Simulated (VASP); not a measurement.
Write the native input for VASP 6.6.1 that does the following.

| Item | Value |
| --- | --- |
| Task | single point |
| Functional | PBE |
| Potentials or basis | VASP PAW PBE potentials, release 64 (S, Zn) |
| Cutoff | 500 eV |
| k mesh | 6 × 6 × 6 |
| Occupations | fermi-dirac, width 0.1 eV |
| Spin | non-collinear spin, zero start, spin-orbit coupling |
| Starting moments | [[0.0, 0.0, 0.0], [0.0, 0.0, 0.0]] μB |
| Dipole correction | no |
| Further INCAR settings | ALGO = Normal; EDIFF = 1e-06; NBANDS = 30 |

The structure of ZnS lies in POSCAR:

```
ZnS
1.0
    0.0000000000      2.7216587693      2.7216587693
    2.7216587693      0.0000000000      2.7216587693
    2.7216587693      2.7216587693      0.0000000000
S Zn
1 1
Direct
    0.0000000000      0.0000000000      0.0000000000
    0.2500000000      0.2500000000      0.2500000000
```

The input as run:

INCAR

```
SYSTEM = ZnS
  PREC = Accurate
  ENCUT = 500
  EDIFF = 1E-6
  ISMEAR = -1
  SIGMA = 0.1
  LREAL = .FALSE.
  LASPH = .TRUE.
  NELM = 200
  ALGO = Normal
  ISIF = 2
  LWAVE = .FALSE.
  LCHARG = .FALSE.
  MAGMOM = 0 0 0 0 0 0
  LORBIT = 11
  LSORBIT = .TRUE.
  GGA_COMPAT = .FALSE.
  LORBMOM = .TRUE.
  GGA = PE
  NBANDS = 30
```

KPOINTS

```
Automatic mesh
0
G
  6 6 6
  0 0 0
```

Potentials or basis: VASP PAW PBE potentials, release 64 (S, Zn).

The run is started by

```console
$ cat potpaw_PBE.64/S/POTCAR potpaw_PBE.64/Zn/POTCAR > POTCAR
$ mpirun -np 1 vasp_ncl > vasp.out
```

Results of the run:

```
Pressure                                              : 0.2 GPa
Net moment                                            : 0.00 μB per cell
Valence electrons inside the program's atomic spheres : S 3.74; Zn 10.77
```

It took 41 s on 1 thread of Intel Xeon 8481C, on a shared host, peak memory 0.25 GiB.
